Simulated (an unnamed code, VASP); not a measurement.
# One calculation of BaSi3, two programs

```
Ba Si
1.0
     4.46721    0.00000    0.00000
     0.00000    4.46721    0.00000
     0.00000    0.00000    4.46721
Ba Si
1 3
Direct
  0.00000 0.00000 0.00000
  0.00000 0.50000 0.50000
  0.50000 0.00000 0.50000
  0.50000 0.50000 0.00000
```

Alike in both runs: functional PBE; k mesh 4 × 4 × 4; occupations gaussian, width 0.1 eV; no spin polarisation.

The unnamed code relaxed the structure, and its values are those at the end. VASP's run is a single point on that final structure, the one shown.

```csv
,VASP,unnamed code
version,VASP 6.6.1,unnamed code
potentials or method,"VASP PAW PBE potentials, release 64 (Ba_sv, Si)","scalar-relativistic, plane waves, PAW"
plane-wave cutoff (eV),500,420
valence electrons in the cell,22,22
```

|  | VASP | unnamed code | unnamed code less VASP |
| --- | --- | --- | --- |
| gap on the k mesh at the Fermi level (eV) | none | none | - |
| pressure (GPa) | 0.4 | -0.4 | -0.78 |

A gap of «none» marks a metal or a gap that the smearing closes.

Spin-orbit coupling is off throughout.

Run times:

- unnamed code: 3.7 s of wall time on 1 thread of an Arm Neoverse V2, started by `dft run input.yaml --threads 1 --pin off --max-ram 2560MiB --backend cpu --events-out ev --progress --plain --runs-dir out`.

Each run was timed once on a shared host, so it is rough. The unnamed code's time covers its whole relaxation, of 4 steps. The unnamed code was a development build.
